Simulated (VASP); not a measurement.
Wanted: the native input for a VASP 6.6.1 run.

```
Task                   : single point
Functional             : PBE
Potentials or basis    : VASP PAW PBE potentials, release 64 (Na_pv, I)
Cutoff                 : 520 eV
k mesh                 : 6 × 6 × 6
Occupations            : fermi-dirac, width 0.02 eV
Spin                   : no spin polarisation
Dipole correction      : no
Further INCAR settings : ALGO = Normal; EDIFF = 1e-06; NBANDS = 14
```

The structure of NaI lies in POSCAR:

```
NaI
1.0
    0.0000000000      3.2623459355      3.2623459355
    3.2623459355      0.0000000000      3.2623459355
    3.2623459355      3.2623459355      0.0000000000
Na I
1 1
Direct
    0.0000000000      0.0000000000      0.0000000000
    0.5000000000      0.5000000000      0.5000000000
```

One way to write it, as run:

INCAR

```
ALGO = Normal
EDIFF = 1E-6
ENCUT = 520
GGA = PE
ISIF = 2
ISMEAR = -1
LASPH = True
LCHARG = False
LREAL = False
LWAVE = False
NBANDS = 14
NELM = 60
PREC = Accurate
SIGMA = 0.02
```

KPOINTS

```
k-points
0
Gamma
  6 6 6
```

Potentials or basis: VASP PAW PBE potentials, release 64 (Na_pv, I).

Command:

```console
$ cat potpaw_PBE.64/Na_pv/POTCAR potpaw_PBE.64/I/POTCAR > POTCAR
$ mpirun -np 1 vasp_std > vasp.out
```

It gave:

- Pressure: 0.1 GPa
- Band gap on the k mesh: 3.58 eV

Caveat: spin-orbit coupling is left out, which moves the levels of the heavy elements.

It took 43 s on 1 thread of Intel Xeon 8259CL, on a shared host, peak memory 0.21 GiB.
